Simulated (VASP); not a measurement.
HfBF:

```
Hf B F
1.0
     3.99260    0.00000    0.00000
    -1.99630    3.45769    0.00000
     0.00000    0.00000    3.76099
Hf B F
1 1 1
Cartesian
  0.0000 0.0000 1.8805
  1.9963 1.1526 0.0000
  1.9963 1.1526 1.8805
```

The cell was generated, and may not be a known phase.

| Property | Result |
| --- | --- |
| Program | VASP 6.6.1 |
| Task | relaxation of cell and atoms |
| Functional | PBE |
| Potentials or basis | VASP PAW PBE potentials, release 64 (Hf_pv, B, F) |
| Cutoff | 600 eV |
| k mesh | 6 × 6 × 4 |
| Occupations | gaussian, width 0.1 eV |
| Spin | no spin polarisation |

At the start: pressure -11.6 GPa; volume 17.31 Å³/atom.

**Question.** Where does the relaxation end?

**Answer.** Over 3 steps the energy falls by 107.1 meV/atom and the volume is 14.78 Å³/atom (-14.6 %); space group P-6m2 (No. 187, to 0.1 Å) before and after.

The path:
```csv
step,energy change (eV),largest force (eV/Å),pressure (GPa),volume (Å³)
1,0.0000,0.0000,-11.57,51.92
2,-0.3080,0.0000,3.37,43.08
3,-0.3214,0.0000,0.04,44.35
```

Final structure:
```cif
data_structure
_symmetry_space_group_name_H-M 'P 1'
_symmetry_Int_Tables_number 1
_cell_length_a 3.7764
_cell_length_b 3.7764
_cell_length_c 3.5908
_cell_angle_alpha 90.000
_cell_angle_beta 90.000
_cell_angle_gamma 120.000
_cell_volume 44.35
loop_
_atom_site_label
_atom_site_type_symbol
_atom_site_fract_x
_atom_site_fract_y
_atom_site_fract_z
_atom_site_occupancy
Hf1 Hf 0.00000 0.00000 0.50000 1
B1 B 0.66667 0.33333 0.00000 1
F1 F 0.66667 0.33333 0.50000 1
```

Caveat: the k points lie up to 0.44 Å⁻¹ apart in the final cell, too coarse for converged energies and pressures of a metal.

Timing: the PBE cell relaxation behind this (3 atoms in its input) took 60 s of wall time on one MPI rank of Intel Xeon 8481C. The command was `mpirun -np 1 vasp_std > vasp.out`. The host was shared, so the time is rough.
